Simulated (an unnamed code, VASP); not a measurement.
# Two plane-wave programs on Be

```
CELL_PARAMETERS angstrom
2.02217 0.00000 0.00000
0.00000 2.02217 0.00000
0.00000 0.00000 2.64952
ATOMIC_POSITIONS crystal
Be 0.00000 0.00000 0.00000
```

Alike in both runs: functional PBE; k mesh 26 × 26 × 22; occupations gaussian, width 0.1 eV; no spin polarisation.

The unnamed code relaxed the structure, and its values are those at the end. VASP's run is a single point on that final structure, the one shown.

```csv
,VASP,unnamed code
version,VASP 6.6.1,unnamed code
potentials or method,"VASP PAW PBE potentials, release 64 (Be)","scalar-relativistic, plane waves, PAW"
plane-wave cutoff (eV),520,420
valence electrons in the cell,2,2
```

VASP gave:

- gap on the k mesh at the Fermi level (eV): none
- pressure (GPa): 0.1

**Question.** Which values does the unnamed code return?

**Answer.** gap on the k mesh at the Fermi level (eV): none; pressure (GPa): 0.0.

A gap of «none» marks a metal or a gap that the smearing closes.

Time and hardware:

|  | unnamed code | VASP |
| --- | --- | --- |
| wall time | 58 s | not given |
| run on | 1 thread | 1 core |
| processor | Intel Xeon at 2.5 GHz (Skylake/Cascade Lake) | AMD EPYC 7R13 (Zen 3) |
| launch command | `dft run input.yaml --threads 1 --pin off --max-ram 2560MiB --backend cpu --events-out ev --progress --plain --runs-dir out` | `mpirun -np 1 vasp_std > vasp.out` |

Each time is that of a single run on a shared host, so it is rough. The unnamed code's time covers its whole relaxation, of 4 steps. The unnamed code was a development build.
